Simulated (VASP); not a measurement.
# AlN (P1) in VASP: a series of runs

Runs on AlN. Level: PBE. Tasks: single point.

Program: VASP 6.6.1. These are calculated values, not measurements. Logs are shortened: lines on timing, memory, paths and dates and some standing lists are left out, and cuts for length are marked.

### 1 The cell of the first run

The typed cell holds 16 atoms: a = 6.180 Å, b = 6.180 Å, c = 6.180 Å, α = 60.00°, β = 60.00°, γ = 60.00°.

### 2 Single point, PBE

INCAR

```
SYSTEM = AlN
ALGO     = Normal         ! electronic algorithm
EDIFF    = 1E-7           ! SCF threshold, eV
ENCUT    = 520            ! plane-wave cutoff, eV
GGA      = PE             ! functional
ISIF     = 2              ! what is computed and relaxed
ISMEAR   = -1             ! smearing method
LASPH    = .TRUE.         ! aspherical terms in the spheres
LCHARG   = .FALSE.        ! write CHGCAR
LREAL    = Auto         
LWAVE    = .FALSE.        ! write WAVECAR
NBANDS   = 46             ! bands
NELM     = 60             ! most SCF steps
PREC     = Accurate       ! precision mode
SIGMA    = 0.19           ! smearing width, eV
```

KPOINTS

```
k-points
0
G
  4 4 4
  0 0 0
```

POSCAR

```
AlN
1.0
    0.0000000000      4.3697529710      4.3697529710
    4.3697529710      0.0000000000      4.3697529710
    4.3697529710      4.3697529710      0.0000000000
Al N
8 8
Direct
   -0.0055757156     -0.0098331645      0.0020254005
    0.0379983722     -0.0569950983      0.5166776051
    0.0205330829      0.5028587462      0.0017915200
   -0.0207838980      0.4923293180      0.5167252051
    0.4788655134      0.0019918746      0.0220309937
    0.4963606672      0.0061004593      0.4926410061
    0.4884635388      0.4875891187      0.0212915926
    0.4974984889      0.5193896577      0.4759368582
    0.3880623255      0.3581979371      0.3871970592
    0.3761081029      0.3692731627      0.8751083929
    0.3806062977      0.8708511729      0.3769948807
    0.3776131079      0.8861411676      0.8366239520
    0.8736833696      0.3608845879      0.3687804575
    0.8397000985      0.4000088819      0.8609470661
    0.8599361394      0.8941840708      0.3839755957
    0.8869500234      0.8812714416      0.8663625896
```

Potentials or basis: VASP PAW PBE potentials, release 64 (Al, N).

Run with:

```
cat potpaw_PBE.64/Al/POTCAR potpaw_PBE.64/N/POTCAR > POTCAR
mpirun -np 1 vasp_std > vasp.out
```

OUTCAR:

```text
SYSTEM = AlN
   EDIFF = 1E-7
   ENCUT = 520
   GGA = PE
   ISIF = 2
   ISMEAR = -1
   LASPH = .TRUE.
   LREAL = Auto
   NELM = 60
   PREC = Accurate

 ion  position               nearest neighbor table
   1  0.994  0.990  0.002-  16 1.78  15 1.94  12 1.94  14 2.07   3 2.93   2 3.02   4 3.05   6 3.06
                             7 3.08   5 3.09   5 3.10   7 3.10   6 3.13   4 3.13   2 3.18   3 3.25
   2  0.038  0.943  0.517-  11 1.74  16 1.79  15 1.86  13 2.12   8 2.74   3 2.87   5 2.91   6 2.97
                             4 2.98   1 3.02   1 3.18   4 3.23   6 3.24   5 3.30   3 3.33
   3  0.021  0.503  0.002-  10 1.80  13 1.87  16 1.91  14 2.16   2 2.87   7 2.91   1 2.93   5 2.97
                             4 3.03   8 3.09   8 3.11   4 3.17   5 3.22   1 3.25   7 3.28   2 3.33
   4  0.979  0.492  0.517-  14 1.74  13 1.95  15 2.03   9 2.06   2 2.98   8 3.03   3 3.03   1 3.05
                             7 3.08   6 3.08   6 3.10   7 3.10   1 3.13   3 3.17   8 3.17   2 3.23
   5  0.479  0.002  0.022-  11 1.79  10 1.86  12 2.05  16 2.06   8 2.90   2 2.91   3 2.97   6 2.98
                             7 3.03   1 3.09   1 3.10   7 3.15   6 3.21   3 3.22   8 3.29   2 3.30
   6  0.496  0.006  0.493-  12 1.74   9 1.78  15 1.84  11 1.85   7 2.94   2 2.97   5 2.98   1 3.06
                             8 3.06   4 3.08   4 3.10   8 3.13   1 3.13   5 3.21   7 3.24   2 3.24
   7  0.488  0.488  0.021-  14 1.79   9 1.85  10 1.90  12 2.03   3 2.91   8 2.94   6 2.94   5 3.03
                             4 3.08   1 3.08   1 3.10   4 3.10   5 3.15   6 3.24   8 3.25   3 3.28
   8  0.497  0.519  0.476-  11 1.78   9 1.83  13 1.91  10 2.02   2 2.74   5 2.90   7 2.94   4 3.03
                             6 3.06   3 3.09   3 3.11   6 3.13   4 3.17   7 3.25   5 3.29
   9  0.388  0.358  0.387-   6 1.78   8 1.83   7 1.85   4 2.06
  10  0.376  0.369  0.875-   3 1.80   5 1.86   7 1.90   8 2.02
  11  0.381  0.871  0.377-   2 1.74   8 1.78   5 1.79   6 1.85
  12  0.378  0.886  0.837-   6 1.74   1 1.94   7 2.03   5 2.05
  13  0.874  0.361  0.369-   3 1.87   8 1.91   4 1.95   2 2.12
  14  0.840  0.400  0.861-   4 1.74   7 1.79   1 2.07   3 2.16
  15  0.860  0.894  0.384-   6 1.84   2 1.86   1 1.94   4 2.03
  16  0.887  0.881  0.866-   1 1.78   2 1.79   3 1.91   5 2.06

  LATTYP: Found a face centered cubic cell.
 ALAT       =     8.7395059420

  Lattice vectors:

 A1 = (   0.0000000000,   4.3697529710,   4.3697529710)
 A2 = (   4.3697529710,   0.0000000000,   4.3697529710)
 A3 = (   4.3697529710,   4.3697529710,   0.0000000000)

Analysis of symmetry for initial positions (statically):
=====================================================================
 Subroutine PRICEL returns:
 Original cell was already a primitive cell.

 Routine SETGRP: Setting up the symmetry group for a
 face centered cubic supercell.

 Subroutine GETGRP returns: Found  1 space group operations
 (whereof  1 operations were pure point group operations)
 out of a pool of 48 trial point group operations.

The static configuration has the point symmetry C_1 .

Analysis of symmetry for dynamics (positions and initial velocities):
=====================================================================
 Subroutine PRICEL returns:
 Original cell was already a primitive cell.

 Routine SETGRP: Setting up the symmetry group for a
 face centered cubic supercell.

 Subroutine GETGRP returns: Found  1 space group operations
 (whereof  1 operations were pure point group operations)
 out of a pool of 48 trial point group operations.

The dynamic configuration has the point symmetry C_1 .

 Subroutine INISYM returns: Found  1 space group operations
 (whereof  1 operations are pure point group operations),
 and found     1 'primitive' translations

----------------------------------------------------------------------------------------

                                     Primitive cell

  volume of cell :     166.8786

  direct lattice vectors                    reciprocal lattice vectors
[... 45 lines left out ...]
   PSTRESS=    0.0 pullay stress
   NELECT =      64.0000    total number of electrons
   NUPDOWN=      -1.0000    fix difference up-down
   EMIN   =  10.00;   EMAX   =-10.00  energy-range for DOS
   EFERMI =   0.00;   METHOD = LEGACY
   ISMEAR =    -1;   SIGMA  =   0.19  broadening in eV -4-tet -1-fermi 0-gaus
   EFERMI_NEDOS =   21; number of points for ismear=-14 and -15
   IALGO  =     38    algorithm
   IMIX   =      4    mixing-type and parameters
     AMIX     =   0.40;   BMIX     =  1.00
     AMIX_MAG =   1.60;   BMIX_MAG =  1.00
  volume/ion in A,a.u.               =      10.43        70.38
  Fermi-wavevector in a.u.,A,eV,Ry     =   1.189418  2.247675 19.248377  1.414716
  Thomas-Fermi vector in A             =   2.325526
   LORBIT       =      0    0 simple, 1 ext, 2 COOP (PROOUT), +10 PAW based schemes
   GGA     = PE    functional components
   LHFCALC =     F    Hartree Fock is set to
   AEXX    =    0.0000 exact exchange contribution
   IVDW    =     0    specifies the selected vdW correction
   LEPSILON=     F    determine dielectric tensor
   LRPA    =     F    only Hartree local field effects (RPA)
 non-spin polarized calculation
  energy-cutoff  :      520.00
  volume of cell :      166.88
 maximum number of plane-waves:      4573
 NGX is ok and might be reduce to    48

 number of electron      64.0000001 magnetization

 Free energy of the ion-electron system (eV)
  ---------------------------------------------------
  ext. energy  EPLUGINS =         0.00000000
  ---------------------------------------------------
  free energy    TOTEN  =      -115.12323500 eV

  energy without entropy =     -115.12112265  energy(sigma->0) =     -115.12217882

 E-fermi :   7.8298     XC(G=0): -10.9296

 val. band max:        6.5739433600   @ k =   0.0000   0.0000   0.0000
 cond. band min:       8.5628468460   @ k =   0.0000   0.0000   0.0000
 fundamental gap:      1.9889034859
 Fermi energy:         7.8297665498

 k-point     1 :       0.0000    0.0000    0.0000
  band No.  band energies     occupation
      1      -9.3983      2.00000
      2      -7.8768      2.00000
      3      -7.2337      2.00000
      4      -6.9633      2.00000
      5      -6.4480      2.00000
      6      -6.4244      2.00000
[... 1117 lines left out ...]
     43      15.3311      0.00000
     44      15.5344      0.00000

 [... further k-points ...]

 [bands above 44 left out]

------------------------ aborting loop because EDIFF is reached ----------------------------------------

  FORCE on cell =-STRESS in cart. coord.  units (eV):
  Direction    XX          YY          ZZ          XY          YZ          ZX
  --------------------------------------------------------------------------------------
  -------------------------------------------------------------------------------------
  Total       10.9660071      8.5214226     11.7514620      1.7222666     -0.9298588     -3.7320750
  in kB      105.2830478     81.8129460    112.8240875     16.5352330     -8.9274401    -35.8311127
  external PRESSURE =      99.9733604 kB  Pullay stress =       0.0000000 kB

 VOLUME and BASIS-vectors are now :
 -----------------------------------------------------------------------------
  energy-cutoff  :      520.00
  volume of cell :      166.88
      direct lattice vectors                 reciprocal lattice vectors
     0.000000000  4.369752971  4.369752971    -0.114422944  0.114422944  0.114422944
     4.369752971  0.000000000  4.369752971     0.114422944 -0.114422944  0.114422944
     4.369752971  4.369752971  0.000000000     0.114422944  0.114422944 -0.114422944

 POSITION                                       TOTAL-FORCE (eV/Angst)
 -----------------------------------------------------------------------------------
      4.33563      4.35424      8.67217         1.689736      0.379140      2.216863
      6.37845      2.42380      4.28674         3.142857     -4.704024     -0.363083
      2.20520      0.09755      2.28709         0.153897     -1.870545     -2.477224
      4.40932      6.53689      6.43029        -1.457198     -1.340069      1.313421
      0.10497      2.18879      2.10123        -3.444212     -1.931505      1.901113
      2.17938      4.32169      2.19563        -0.520888      1.069235      0.851792
[... 8 lines left out ...]
      5.58524      5.43559      7.66507        -3.142288      0.778746     -0.005915
      7.63673      7.66154      7.72669         0.286869      0.108273     -2.787669
 -----------------------------------------------------------------------------------
    total drift:                                0.000352     -0.002256     -0.003112

  FREE ENERGIE OF THE ION-ELECTRON SYSTEM (eV)
  ---------------------------------------------------
  free  energy   TOTEN  =      -115.1232350006 eV

  energy  without entropy=     -115.1211226489  energy(sigma->0) =     -115.12217882
```

It took 23 min on 1 thread of AMD EPYC 7R13, shared host; peak memory 0.4 GiB.

What came out:

```
Free energy            : -115.1232 eV
Pressure               : 10.0 GPa
Largest force          : 5.669 eV/Å
Band gap on the k mesh : 1.99 eV
```

Forces in eV/Å, atoms in the order of the input:
```
Al   1.690  0.379  2.217
Al   3.143 -4.704 -0.363
Al   0.154 -1.871 -2.477
Al  -1.457 -1.340  1.313
Al  -3.444 -1.932  1.901
Al  -0.521  1.069  0.852
Al  -0.082 -1.768  1.337
Al  -1.663  4.022 -1.554
N    1.626 -3.164 -0.012
N   -0.137 -0.006  0.611
N   -0.665  0.147  1.023
N    3.466  3.266 -2.996
N    0.622  0.907  1.033
N    0.124  4.107 -0.091
N   -3.142  0.779 -0.006
N    0.287  0.108 -2.788
```

Levels at points of the mesh, in eV from the valence-band top:
```csv
k point,band 30,band 31,band 32,band 33,band 34,band 35
"(0.00, 0.00, 0.00)",-0.42,-0.25,0.00,1.99,2.77,2.94
"(0.50, 0.00, 0.00)",-0.77,-0.50,-0.08,4.13,4.53,4.68
"(0.00, 0.50, 0.00)",-0.75,-0.65,-0.31,4.23,4.55,4.83
"(0.00, 0.00, 0.50)",-0.46,-0.42,-0.28,4.11,4.55,4.92
"(0.50, 0.50, 0.50)",-0.74,-0.70,-0.27,4.12,4.47,4.85
"(0.50, 0.50, 0.00)",-1.03,-0.59,-0.50,4.41,4.94,5.03
"(0.00, 0.50, 0.50)",-0.84,-0.71,-0.68,4.43,4.93,5.15
"(0.50, 0.00, 0.50)",-0.91,-0.71,-0.44,4.48,4.96,5.23
```

Caveat: the cell stands under pressure; the atoms stand as in a frame of molecular dynamics; forces of over 1 eV/Å act on the atoms, so gaps and moduli don't describe the material at rest.

### 3 Single point, PBE

INCAR

```
SYSTEM = AlN
PREC = Accurate
ENCUT = 520
EDIFF = 1E-6
ISMEAR = -1
SIGMA = 0.19
LREAL = Auto
LASPH = .TRUE.
NELM = 60
ALGO = Normal
ISIF = 2
LWAVE = .FALSE.
LCHARG = .FALSE.
GGA = PE
NBANDS = 46
```

KPOINTS

```
Automatic mesh
0
G
  4 4 4
  0 0 0
```

POSCAR

```
AlN
1.0
    0.0000000000      4.3697529710      4.3697529710
    4.3697529710      0.0000000000      4.3697529710
    4.3697529710      4.3697529710      0.0000000000
Al N
8 8
Direct
    0.0051822151     -0.0044027660      0.0016676000
    0.0290082759     -0.0706415219      0.5391924934
    0.0023302233      0.4942756523      0.0175466441
   -0.0341060470      0.4984084946      0.5096011181
    0.4683896352      0.0058454105     -0.0023694703
    0.5070244279      0.0112185976      0.4839837661
    0.4508064902      0.5120673903      0.0210396333
    0.5167602185      0.4691151911      0.4947848344
    0.3312675819      0.3913412294      0.3869036788
    0.3967465693      0.3673991438      0.8621177272
    0.4036141200      0.8467432884      0.3737101412
    0.3555831440      0.8519846602      0.9082226218
    0.8826924601      0.3570801394      0.3879704439
    0.8738218214      0.3708881282      0.8938829096
    0.8800004315      0.8744895937      0.3726436050
    0.8560117757      0.8651969631      0.8938965259
```

Potentials or basis: VASP PAW PBE potentials, release 64 (Al, N).

Run with:

```
cat potpaw_PBE.64/Al/POTCAR potpaw_PBE.64/N/POTCAR > POTCAR
mpirun -np 1 vasp_std > vasp.out
```

Wall time 17 min (1 thread of AMD EPYC 7R13, shared host); peak memory 0.4 GiB.

The run converged. Its results:

```
Free energy            : -116.0331 eV
Pressure               : 7.3 GPa
Largest force          : 4.423 eV/Å
Band gap on the k mesh : 2.36 eV
```

Forces on the atoms (eV/Å):
```
Al   1.644 -2.170 -1.208
Al   0.427 -2.398  1.718
Al  -0.879 -0.793 -1.065
Al   2.007  1.953  0.451
Al  -0.091  2.939  0.765
Al  -0.128  0.028 -1.361
Al  -3.046  3.155  0.578
Al   0.779 -0.614  0.710
N   -1.489  2.205  0.228
N    1.151 -0.947 -1.635
N    1.178 -0.654 -0.371
N   -0.474 -2.361  3.426
N   -1.917 -0.393 -1.409
N    0.001 -1.077 -0.517
N    0.786  0.334 -0.916
N    0.050  0.793  0.606
```

Stress tensor (GPa, compression positive):
```
 7.64  0.64  2.00
 0.64  6.18 -0.17
 2.00 -0.17  8.06
```

Levels at points of the mesh, in eV from the valence-band top:
```csv
k point,band 29,band 30,band 31,band 32,band 33,band 34,band 35,band 36
"(0.00, 0.00, 0.00)",-0.43,-0.28,-0.11,0.00,2.36,2.98,3.18,3.64
"(0.50, 0.00, 0.00)",-0.86,-0.69,-0.39,-0.17,4.63,5.18,5.26,5.34
"(0.00, 0.50, 0.00)",-0.69,-0.56,-0.49,-0.16,4.68,4.99,5.28,5.41
"(0.00, 0.00, 0.50)",-0.65,-0.46,-0.39,-0.27,4.68,4.90,5.32,5.38
"(0.50, 0.50, 0.50)",-0.61,-0.49,-0.38,-0.21,4.59,4.97,5.09,5.35
"(0.50, 0.50, 0.00)",-0.97,-0.87,-0.63,-0.53,4.77,5.50,5.56,5.72
"(0.00, 0.50, 0.50)",-1.08,-0.77,-0.54,-0.42,4.77,5.42,5.54,5.82
"(0.50, 0.00, 0.50)",-0.97,-0.84,-0.52,-0.43,4.84,5.43,5.67,5.74
```

Caveat: the cell stands under pressure; the atoms stand as in a frame of molecular dynamics; forces of over 1 eV/Å act on the atoms, so gaps and moduli don't describe the material at rest.

### 4 Single point, PBE

INCAR

```
SYSTEM = AlN
PREC = Accurate
ENCUT = 520
EDIFF = 1E-7
ISMEAR = -1
SIGMA = 0.19
LREAL = Auto
LASPH = .True.
NELM = 60
ALGO = Normal
ISIF = 2
LWAVE = .False.
LCHARG = .False.
GGA = PE
NBANDS = 46
```

KPOINTS

```
Automatic mesh
0
Gamma
  4 4 4
  0 0 0
```

POSCAR

```
AlN
1.0
    0.0000000000      4.3697529710      4.3697529710
    4.3697529710      0.0000000000      4.3697529710
    4.3697529710      4.3697529710      0.0000000000
Al N
8 8
Direct
   -0.0168962640      0.0150327720      0.0080438185
    0.0261935859     -0.0545620088      0.5379714862
   -0.0081821559      0.4732793853      0.0403153224
   -0.0422425481      0.5055964295      0.5138085642
    0.4894356762     -0.0091437663     -0.0092446873
    0.5081735775      0.0039329454      0.4866341448
    0.4521636608      0.5142122484      0.0131251127
    0.5288562112      0.4416702758      0.5109943319
    0.3412863404      0.3768988799      0.3781705765
    0.3733730513      0.3682242476      0.8759222833
    0.3977243134      0.8327507354      0.3737238720
    0.3587706240      0.8726472698      0.8910865273
    0.8857871430      0.3154288147      0.4188298543
    0.8673875904      0.3644454299      0.9166999889
    0.8609931786      0.8562997782      0.3736768442
    0.8680562780      0.8385312681      0.9124386496
```

Run with:

```
cat potpaw_PBE.64/Al/POTCAR potpaw_PBE.64/N/POTCAR > POTCAR
mpirun -np 1 vasp_std > vasp.out
```

Wall time 19 min (1 thread of AMD EPYC 7R13, shared host); peak memory 0.41 GiB.

Results (log left out):

```
Free energy            : -116.1910 eV
Pressure               : 6.9 GPa
Largest force          : 3.682 eV/Å
Band gap on the k mesh : 2.35 eV
```

Forces in eV/Å, atoms in the order of the input:
```
Al  -1.665  0.547 -1.485
Al  -0.968 -0.596 -0.429
Al  -0.490  0.003  0.566
Al  -0.352  3.337 -0.268
Al   1.535  2.946  0.526
Al   0.331 -1.367 -2.654
Al  -1.154  2.082  0.933
Al   1.974 -3.104 -0.158
N    0.077  1.661 -0.067
N   -0.157  0.293 -1.072
N    1.015  0.138  0.052
N   -1.345 -2.340  0.326
N   -0.491 -0.660  0.566
N   -0.150 -3.499 -0.142
N    1.622  1.390  1.754
N    0.218 -0.832  1.550
```

Stress tensor (GPa, compression positive):
```
 7.20 -1.16  3.01
-1.16  4.34  0.24
 3.01  0.24  9.02
```

Levels at points of the mesh, in eV from the valence-band top:
| k point | band 28 | band 29 | band 30 | band 31 | band 32 | band 33 | band 34 | band 35 | band 36 | band 37 |
| --- | --- | --- | --- | --- | --- | --- | --- | --- | --- | --- |
| (0.00, 0.00, 0.00) | -0.51 | -0.35 | -0.24 | -0.13 | 0.00 | 2.35 | 3.01 | 3.39 | 3.77 | 6.60 |
| (0.50, 0.00, 0.00) | -1.28 | -0.77 | -0.51 | -0.30 | -0.22 | 4.51 | 5.17 | 5.23 | 5.47 | 5.76 |
| (0.00, 0.50, 0.00) | -1.09 | -0.69 | -0.36 | -0.30 | -0.16 | 4.41 | 5.21 | 5.44 | 5.52 | 5.62 |
| (0.00, 0.00, 0.50) | -1.28 | -0.76 | -0.55 | -0.45 | -0.13 | 4.45 | 5.13 | 5.29 | 5.53 | 5.73 |
| (0.50, 0.50, 0.50) | -1.32 | -0.76 | -0.48 | -0.39 | -0.25 | 4.57 | 5.12 | 5.24 | 5.49 | 5.64 |
| (0.50, 0.50, 0.00) | -1.20 | -0.87 | -0.74 | -0.69 | -0.46 | 4.65 | 5.31 | 5.71 | 5.85 | 6.81 |
| (0.00, 0.50, 0.50) | -1.06 | -1.00 | -0.79 | -0.58 | -0.42 | 4.73 | 5.33 | 5.89 | 5.95 | 6.66 |
| (0.50, 0.00, 0.50) | -1.08 | -1.04 | -0.81 | -0.39 | -0.34 | 4.88 | 5.44 | 5.76 | 6.02 | 6.61 |

Caveat: the cell stands under pressure; the atoms stand as in a frame of molecular dynamics; forces of over 1 eV/Å act on the atoms, so gaps and moduli don't describe the material at rest.

### 5 The runs side by side

| cell | gap on the mesh (eV) | pressure (GPa) | largest force (eV/Å) |
| --- | --- | --- | --- |
| as given, atomic positions A | 1.99 | 10.0 | 5.67 |
| as given, atomic positions B | 2.36 | 7.3 | 4.42 |
| as given, atomic positions C | 2.35 | 6.9 | 3.68 |

Alike in all rows: task single point; level PBE; potentials or basis VASP PAW PBE potentials, release 64 (Al, N); no spin polarisation; k mesh 4 × 4 × 4; cutoff (eV) 520; smearing fermi-dirac 0.19 eV.

Caveats: the cell stands under pressure; the atoms stand as in a frame of molecular dynamics; forces of over 1 eV/Å act on the atoms, so gaps and moduli don't describe the material at rest.

Total energies depend on the potentials used, so only differences within one code and one set of settings carry meaning.
